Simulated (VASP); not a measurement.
# NiO (Fm-3m) in VASP: single point with PBEsol

Aim: the single point of NiO with PBEsol.

Everything below comes from runs of VASP 6.6.1. Logs are shortened: lines on timing, memory, paths and dates and some standing lists are left out, and cuts for length are marked.

### Step 1. The cell of the first run

The structure is cubic, space group Fm-3m (No. 225). The conventional cell has a = 4.220 Å, b = 4.220 Å, c = 4.220 Å, α = 90.00°, β = 90.00°, γ = 90.00°. Within 2.8 Å of Ni (site symmetry m-3m) lie 6 O at 2.11 Å. O (site symmetry m-3m) has 6 Ni at 2.11 Å within 2.8 Å.

### Step 2. Single point, PBEsol

File POSCAR:

```
NiO
1.0
    0.0000000000      2.1099040000      2.1099040000
    2.1099040000      0.0000000000      2.1099040000
    2.1099040000      2.1099040000      0.0000000000
Ni O
1 1
Direct
    0.0000000000      0.0000000000      0.0000000000
    0.5000000000      0.5000000000      0.5000000000
```

File INCAR.step1:

```
SYSTEM = NiO
ALGO = Normal ; EDIFF = 1E-6
ENCUT = 520 ; GGA = PS
GGA_COMPAT = .FALSE. ; ISIF = 2
ISMEAR = 0 ; LASPH = .TRUE.
LCHARG = .TRUE. ; LMAXMIX = 4
LORBIT = 11 ; LREAL = .FALSE.
LWAVE = .FALSE. ; NBANDS = 15
NEDOS = 2001 ; NELM = 120
PREC = Accurate ; SIGMA = 0.0497
```

File KPOINTS.step1:

```
k-points
0
G
  14 14 14
  0 0 0
```

File INCAR.step2:

```
SYSTEM = NiO
ALGO = Normal ; EDIFF = 1E-6
ENCUT = 520 ; GGA = PS
GGA_COMPAT = .FALSE. ; ICHARG = 11
ISIF = 2 ; ISMEAR = -5
LASPH = .TRUE. ; LCHARG = .FALSE.
LMAXMIX = 4 ; LORBIT = 11
LREAL = .FALSE. ; LWAVE = .FALSE.
NEDOS = 2001 ; NELM = 120
PREC = Accurate ; SIGMA = 0.0497
```

File KPOINTS.step2:

```
k-points
0
G
  21 21 21
  0 0 0
```

Potentials or basis: VASP PAW PBE potentials, release 64 (Ni, O).

Command:

```bash
$ cat potpaw_PBE.64/Ni/POTCAR potpaw_PBE.64/O/POTCAR > POTCAR
$ cp INCAR.step1 INCAR
$ cp KPOINTS.step1 KPOINTS
$ mpirun -np 1 vasp_std > vasp.out
$ cp INCAR.step2 INCAR
$ cp KPOINTS.step2 KPOINTS
$ mpirun -np 1 vasp_std > vasp.out
```

OUTCAR:

```text
SYSTEM = NiO
   EDIFF = 1E-6
   ENCUT = 520
   GGA = PS
   ICHARG = 11
   ISIF = 2
   ISMEAR = -5
   LASPH = .TRUE.
   LORBIT = 11
   LREAL = .FALSE.
   NELM = 120
   PREC = Accurate

 ion  position               nearest neighbor table
   1  0.000  0.000  0.000-   2 2.11   2 2.11   2 2.11   2 2.11   2 2.11   2 2.11
   2  0.500  0.500  0.500-   1 2.11   1 2.11   1 2.11   1 2.11   1 2.11   1 2.11

  LATTYP: Found a face centered cubic cell.
 ALAT       =     4.2198080000

  Lattice vectors:

 A1 = (   0.0000000000,   2.1099040000,   2.1099040000)
 A2 = (   2.1099040000,   0.0000000000,   2.1099040000)
 A3 = (   2.1099040000,   2.1099040000,   0.0000000000)

Analysis of symmetry for initial positions (statically):
=====================================================================
 Subroutine PRICEL returns:
 Original cell was already a primitive cell.

 Routine SETGRP: Setting up the symmetry group for a
 face centered cubic supercell.

 Subroutine GETGRP returns: Found 48 space group operations
 (whereof 48 operations were pure point group operations)
 out of a pool of 48 trial point group operations.

The static configuration has the point symmetry O_h .

Analysis of symmetry for dynamics (positions and initial velocities):
=====================================================================
 Subroutine PRICEL returns:
 Original cell was already a primitive cell.

 Routine SETGRP: Setting up the symmetry group for a
 face centered cubic supercell.

 Subroutine GETGRP returns: Found 48 space group operations
 (whereof 48 operations were pure point group operations)
 out of a pool of 48 trial point group operations.

The dynamic configuration has the point symmetry O_h .

 Subroutine INISYM returns: Found 48 space group operations
 (whereof 48 operations are pure point group operations),
 and found     1 'primitive' translations

----------------------------------------------------------------------------------------

                                     Primitive cell

  volume of cell :      18.7853

  direct lattice vectors                    reciprocal lattice vectors
     0.000000000  2.109904000  2.109904000    -0.236977607  0.236977607  0.236977607
     2.109904000  0.000000000  2.109904000     0.236977607 -0.236977607  0.236977607
     2.109904000  2.109904000  0.000000000     0.236977607  0.236977607 -0.236977607

  length of vectors
     2.983854852  2.983854852  2.983854852     0.410457255  0.410457255  0.410457255

  position of ions in fractional coordinates (direct lattice)
     0.000000000  0.000000000  0.000000000
     0.500000000  0.500000000  0.500000000

  ion indices of the primitive-cell ions
   primitive index   ion index
                 1           1
                 2           2

----------------------------------------------------------------------------------------

 KPOINTS: k-points

Automatic generation of k-mesh.
 Grid dimensions read from file:
 generate k-points for:   21   21   21

 Generating k-lattice:

  Cartesian coordinates                     Fractional coordinates (reciprocal lattice)
    -0.011284648  0.011284648  0.011284648     0.047619048  0.000000000  0.000000000
     0.011284648 -0.011284648  0.011284648     0.000000000  0.047619048  0.000000000
     0.011284648  0.011284648 -0.011284648     0.000000000  0.000000000  0.047619048

  Length of vectors
     0.019545584  0.019545584  0.019545584

  Shift w.r.t. Gamma in fractional coordinates (k-lattice)
     0.000000000  0.000000000  0.000000000

 TETIRR: Found   1276 inequivalent tetrahedra from    55566

 Subroutine IBZKPT returns following result:
 ===========================================

 Found    286 irreducible k-points:

 Following reciprocal coordinates:
            Coordinates               Weight
  0.000000  0.000000  0.000000      1.000000
  0.047619  0.000000  0.000000      8.000000
  0.095238  0.000000  0.000000      8.000000
  0.142857  0.000000  0.000000      8.000000
  0.190476  0.000000  0.000000      8.000000
  0.238095  0.000000  0.000000      8.000000
[... 16 lines left out ...]
 -0.428571  0.047619  0.000000     24.000000
 -0.380952  0.047619  0.000000     24.000000
 [... further k-points ...]
   k-points           NKPTS =    286   k-points in BZ     NKDIM =    286   number of bands    NBANDS=     12
   number of dos      NEDOS =   2001   number of ions     NIONS =      2
   total plane-waves  NPLWV =  13824
   dimension x,y,z NGX =    24 NGY =   24 NGZ =   24
   dimension x,y,z NGXF=    48 NGYF=   48 NGZF=   48
   ions per type =               1   1
   NGX,Y,Z   is equivalent  to a cutoff of  13.37, 13.37, 13.37 a.u.
   NGXF,Y,Z  is equivalent  to a cutoff of  26.74, 26.74, 26.74 a.u.
 SYSTEM =  NiO
   PREC   = accura    normal or accurate (medium, high low for compatibility)
   ISTART =      0    job   : 0-new  1-cont  2-samecut
   ICHARG =     11    charge: 1-file 2-atom 10-const
   ISPIN  =      1    spin polarized calculation?
   LNONCOLLINEAR =      F non collinear calculations
   LSORBIT =      F    spin-orbit coupling
   LASPH  =      T    aspherical Exc in radial PAW
   ENCUT  =  520.0 eV  38.22 Ry    6.18 a.u.   5.55  5.55  5.55*2*pi/ulx,y,z
   NELM   =    120;   NELMIN=  2; NELMDL=  0     # of ELM steps
   EDIFF  = 0.1E-05   stopping-criterion for ELM
   LREAL  =      F    real-space projection
   EDIFFG = 0.1E-04   stopping-criterion for IOM
   NSW    =      0    number of steps for IOM
   IBRION =     -1    ionic relax: 0-MD 1-quasi-New 2-CG
   NFREE  =      0    steps in history (QN), initial steepest desc. (CG)
   ISIF   =      2    stress and relaxation
   ISYM   =      2    0-nonsym 1-usesym 2-fastsym
   POTIM  = 0.5000    time-step for ionic-motion
   TEBEG  =    0.0;   TEEND  =   0.0 temperature during run
   PSTRESS=    0.0 pullay stress
   NELECT =      16.0000    total number of electrons
   NUPDOWN=      -1.0000    fix difference up-down
   EMIN   =  10.00;   EMAX   =-10.00  energy-range for DOS
   EFERMI =   0.00;   METHOD = LEGACY
   ISMEAR =    -5;   SIGMA  =   0.05  broadening in eV -4-tet -1-fermi 0-gaus
   EFERMI_NEDOS =   21; number of points for ismear=-14 and -15
   IALGO  =     38    algorithm
   IMIX   =      4    mixing-type and parameters
     AMIX     =   0.40;   BMIX     =  1.00
     AMIX_MAG =   1.60;   BMIX_MAG =  1.00
  volume/ion in A,a.u.               =       9.39        63.38
  Fermi-wavevector in a.u.,A,eV,Ry     =   1.551823  2.932520 32.764925  2.408154
  Thomas-Fermi vector in A             =   2.656287
   LORBIT       =     11    0 simple, 1 ext, 2 COOP (PROOUT), +10 PAW based schemes
   GGA     = PS    functional components
   LHFCALC =     F    Hartree Fock is set to
   AEXX    =    0.0000 exact exchange contribution
   IVDW    =     0    specifies the selected vdW correction
   LEPSILON=     F    determine dielectric tensor
   LRPA    =     F    only Hartree local field effects (RPA)
 non-spin polarized calculation
 Fermi weights with tetrahedron method with Bloechl corrections
  energy-cutoff  :      520.00
  volume of cell :       18.79
 maximum number of plane-waves:       531

 number of electron      16.0000015 magnetization

 Free energy of the ion-electron system (eV)
  ---------------------------------------------------
  ext. energy  EPLUGINS =         0.00000000
  ---------------------------------------------------
  free energy    TOTEN  =       -12.29343747 eV

  energy without entropy =      -12.29343747  energy(sigma->0) =      -12.29343747

 E-fermi :   7.2228     XC(G=0): -12.7661

 val. band max:        7.2189226792   @ k =  -0.0952   0.1429   0.0476
 cond. band min:       7.2218612259   @ k =   0.3333   0.2381   0.0476
 fundamental gap:      0.0029385467
 Fermi energy:         7.2228182782

 k-point     1 :       0.0000    0.0000    0.0000
  band No.  band energies     occupation
      1     -12.8538      2.00000
      2       4.2618      2.00000
      3       4.2618      2.00000
      4       4.2618      2.00000
      5       5.5130      2.00000
      6       5.5130      2.00000
      7       5.5130      2.00000
      8       5.7393      2.00000
      9       5.7393      2.00000
     10       8.6570      0.00000
     11      24.7902      0.00000
     12      25.9907      0.00000

 k-point     2 :       0.0476    0.0000    0.0000
  band No.  band energies     occupation
      1     -12.8292      2.00000
      2       4.0399      2.00000
      3       4.1342      2.00000
      4       4.1342      2.00000
      5       5.5393      2.00000
      6       5.5393      2.00000
      7       5.5760      2.00000
      8       5.8662      2.00000
      9       5.8662      2.00000
     10       8.8272      0.00000
     11      24.0980      0.00000
     12      25.9133      0.00000

 k-point     3 :       0.0952    0.0000    0.0000
  band No.  band energies     occupation
      1     -12.7567      2.00000
      2       3.5125      2.00000
      3       3.8454      2.00000
      4       3.8454      2.00000
      5       5.5937      2.00000
      6       5.5937      2.00000
      7       5.6899      2.00000
      8       6.1756      2.00000
      9       6.1756      2.00000
     10       9.2743      0.00000
     11      22.9389      0.00000
     12      25.6301      0.00000

 k-point     4 :       0.1429    0.0000    0.0000
  band No.  band energies     occupation
      1     -12.6402      2.00000
      2       2.8524      2.00000
      3       3.5088      2.00000
      4       3.5088      2.00000
      5       5.6701      2.00000
      6       5.6701      2.00000
      7       5.8025      2.00000
      8       6.5551      2.00000
      9       6.5551      2.00000
     10       9.8776      0.00000
     11      21.7338      0.00000
     12      25.0867      0.00000

 k-point     5 :       0.1905    0.0000    0.0000
  band No.  band energies     occupation
      1     -12.4873      2.00000
      2       2.1519      2.00000
      3       3.1754      2.00000
      4       3.1754      2.00000
      5       5.7664      2.00000
      6       5.7664      2.00000
      7       5.9179      2.00000
      8       6.9475      2.00497
      9       6.9475      2.19808
     10      10.5365      0.00000
     11      20.5782      0.00000
     12      24.3614      0.00000
[... 228 lines left out ...]
      1     -11.5753      2.00000
      2      -0.5894      2.00000
      3       2.0121      2.00000
      4       2.0628      2.00000
      5       6.2551      2.00000
      6       6.3028      2.00000
      7       6.6246      2.00000
      8       8.3649      0.00000
      9       8.3977      0.00000
     10      12.8499      0.00000
     11      16.9725      0.00000
     12      20.9701      0.00000

 k-point    22 :      -0.4762    0.0476    0.0000
  band No.  band energies     occupation
      1     -11.5526      2.00000
      2      -0.6434      2.00000
      3       2.0061      2.00000
      4       2.0285      2.00000
      5       6.2873      2.00000
      6       6.2978      2.00000
      7       6.6425      2.00000
      8       8.3699      0.00000
      9       8.4506      0.00000
     10      12.8680      0.00000
     11      16.9310      0.00000
     12      20.9128      0.00000

 k-point    23 :      -0.4286    0.0476    0.0000
  band No.  band energies     occupation
      1     -11.5976      2.00000
      2      -0.5366      2.00000
      3       2.0521      2.00000
      4       2.0597      2.00000
      5       6.2575      2.00000
      6       6.2783      2.00000
      7       6.6046      2.00000
      8       8.2596      0.00000
      9       8.4513      0.00000
     10      12.8284      0.00000
     11      17.0179      0.00000
     12      21.0223      0.00000

 k-point    24 :      -0.3810    0.0476    0.0000
  band No.  band energies     occupation
      1     -11.7036      2.00000
      2      -0.2765      2.00000
      3       2.1330      2.00000
      4       2.1721      2.00000
      5       6.1861      2.00000
      6       6.2289      2.00000
      7       6.5203      2.00000
      8       8.0747      0.00000
      9       8.3655      0.00000
     10      12.7003      0.00000
     11      17.2621      0.00000
     12      21.2879      0.00000

 [... further k-points ...]
[... 5 lines left out ...]
  --------------------------------------------------------------------------------------
  -------------------------------------------------------------------------------------
  Total       -2.0437193     -2.0437193     -2.0437193     -0.0000000     -0.0000000      0.0000000
  in kB     -174.3065685   -174.3065685   -174.3065685     -0.0000000     -0.0000000      0.0000000
  external PRESSURE =    -174.3065685 kB  Pullay stress =       0.0000000 kB

 VOLUME and BASIS-vectors are now :
 -----------------------------------------------------------------------------
  energy-cutoff  :      520.00
  volume of cell :       18.79
      direct lattice vectors                 reciprocal lattice vectors
     0.000000000  2.109904000  2.109904000    -0.236977607  0.236977607  0.236977607
     2.109904000  0.000000000  2.109904000     0.236977607 -0.236977607  0.236977607
     2.109904000  2.109904000  0.000000000     0.236977607  0.236977607 -0.236977607

 POSITION                                       TOTAL-FORCE (eV/Angst)
 -----------------------------------------------------------------------------------
      0.00000      0.00000      0.00000         0.000000      0.000000      0.000000
      2.10990      2.10990      2.10990        -0.000000     -0.000000      0.000000
 -----------------------------------------------------------------------------------
    total drift:                                0.000000     -0.000000     -0.000000

  FREE ENERGIE OF THE ION-ELECTRON SYSTEM (eV)
  ---------------------------------------------------
  free  energy   TOTEN  =       -12.2934374654 eV

  energy  without entropy=      -12.2934374654  energy(sigma->0) =      -12.29343747

 total charge

# of ion       s       p       d       tot
------------------------------------------
    1        0.318   0.369   8.328   9.015
    2        1.570   3.319   0.000   4.889
--------------------------------------------------
tot          1.888   3.687   8.328  13.904
```

It took 58 s on 1 thread of Intel Xeon 8481C, shared host; peak memory 0.19 GiB.

What came out:

```
Valence electrons inside the program's atomic spheres : Ni 9.02; O 4.89
```

Caveat: the PAW data sets were made with another functional, which shifts forces and pressure a little; the run has no spin polarisation; semilocal functionals often make such compounds metallic where correlation or magnetic order opens a gap, which also shifts bond lengths. Spin polarisation is off, so any magnetic state and its effect on volume and gap are missing.
